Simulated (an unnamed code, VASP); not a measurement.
# One calculation of AgBr, two programs

The input POSCAR:

```
AgBr
1.0
    4.0921149444      0.0000000000      0.0448480787
    0.0000000000      4.0890085681      0.0000000000
   -0.0528492746      0.0000000000      5.7846356070
Ag Br
2 2
Direct
    0.7505700997      0.7500000000      0.7499207460
    0.2494299003      0.2500000000      0.2500792540
    0.2501231929      0.2500000000      0.7501314385
    0.7498768071      0.7500000000      0.2498685615
```

INCAR.step1

```
PREC     = Accurate       # precision mode
ENCUT    = 550            # plane-wave cutoff, eV
ISMEAR   = 0              # smearing method
SIGMA    = 0.02           # smearing width, eV
LREAL    = F              # projectors in reciprocal space
LASPH    = T              # aspherical terms in the spheres
NELM     = 120            # most SCF steps
NBANDS   = 26             # bands
GGA      = PE             # functional
ALGO     = Normal         # electronic algorithm
EDIFF    = 1E-5           # SCF threshold, eV
LWAVE    = T              # write WAVECAR
LCHARG   = F              # write CHGCAR
GGA_COMPAT= F
```

INCAR.step2

```
PREC     = Accurate       # precision mode
ENCUT    = 550            # plane-wave cutoff, eV
EDIFF    = 1E-6           # SCF threshold, eV
ISMEAR   = 0              # smearing method
SIGMA    = 0.02           # smearing width, eV
LREAL    = F              # projectors in reciprocal space
LASPH    = T              # aspherical terms in the spheres
NELM     = 120            # most SCF steps
ALGO     = Normal         # electronic algorithm
ISIF     = 2              # what is computed and relaxed
LWAVE    = F              # write WAVECAR
LCHARG   = F              # write CHGCAR
METAGGA  = R2SCAN         # meta-GGA
LMIXTAU  = T            
NBANDS   = 26             # bands
ISTART   = 1            
GGA_COMPAT= F
```

The input KPOINTS:

```
regular mesh
0
Gamma
  8 8 6
```

Input for the unnamed code:

```yaml
crystal:
  lattice:
    - [4.0921149444, 0.0, 0.0448480787]
    - [0.0, 4.0890085681, 0.0]
    - [-0.0528492746, 0.0, 5.784635607]
  atoms:
    - { symbol: Ag, position: [0.7505700997, 0.75, 0.749920746] }
    - { symbol: Ag, position: [0.2494299003, 0.25, 0.250079254] }
    - { symbol: Br, position: [0.2501231929, 0.25, 0.7501314385] }
    - { symbol: Br, position: [0.7498768071, 0.75, 0.2498685615] }
basis:
  ecutwfc: 500
kpoints:
  mp_grid: { grid: [8, 8, 6] }
  band_path:
    path:
      - [0.0, 0.0, 0.0]
      - [0.0, -0.5, 0.0]
      - [0.0, -0.5, -0.5]
      - [0.0, 0.0, -0.5]
      - [0.0, 0.0, 0.0]
      - [-0.5, 0.0, -0.5]
      - [-0.5, -0.5, -0.5]
      - [0.0, -0.5, 0.0]
      - [-0.5, -0.5, 0.0]
      - [-0.5, 0.0, 0.0]
      - [0.0, 0.0, 0.0]
    npoints: 14
hamiltonian:
  xc: r2scan
scf:
  occupations: { method: gaussian, width: 0.02 }
  n_extra_bands: 10
output:
  forces: true
  stress: true
  eigenvalues: true
  populations: true
  dos: { projected: true, de: 0.02, nscf_kmesh: { grid: [12, 12, 9] } }
  bader: true
  write_density: true
  write_potential: true
  elf: true
  volumetric_format: npy
```

Alike in both runs: task single point; functional r2SCAN; k mesh 8 × 8 × 6; occupations gaussian, width 0.02 eV; no spin polarisation.

```csv
,VASP,unnamed code
version,VASP 6.6.1,unnamed code
potentials or method,"VASP PAW PBE potentials, release 64 (Ag, Br), cutoff 550 eV","scalar-relativistic, plane waves, PAW"
valence electrons in the cell,36,52
```

The unnamed code gave:

- gap on the k mesh at the Fermi level (eV): 1.29
- least direct gap on the mesh (eV): 3.20
- pressure (GPa): 0.0

Task: Estimate VASP's values.

Result: gap on the k mesh at the Fermi level (eV): 1.24; least direct gap on the mesh (eV): 3.19; pressure (GPa): -0.1.

VASP's potentials were made for PBE, not for r2SCAN. VASP's potentials hold 36 valence electrons a cell and the unnamed code's 52, so a difference there can come from the potentials and not from the codes.

Cost of the runs:

|  | unnamed code | VASP |
| --- | --- | --- |
| wall time | 52 s | not given |
| run on | 4 threads | 1 core |
| processor | not recorded | Intel Xeon Platinum 8559C (Emerald Rapids) |
| launch command | `dft run input.yaml --threads 4 --pin off --max-ram 10240MiB --backend cpu --events-out ev --progress --plain --runs-dir out` | `mpirun -np 1 vasp_std > vasp.out` |

Each time is that of a single run on a host shared with other jobs, which can slow it. A run may also have computed things that aren't shown. The unnamed code was a development build. These times show the scale of the cost.
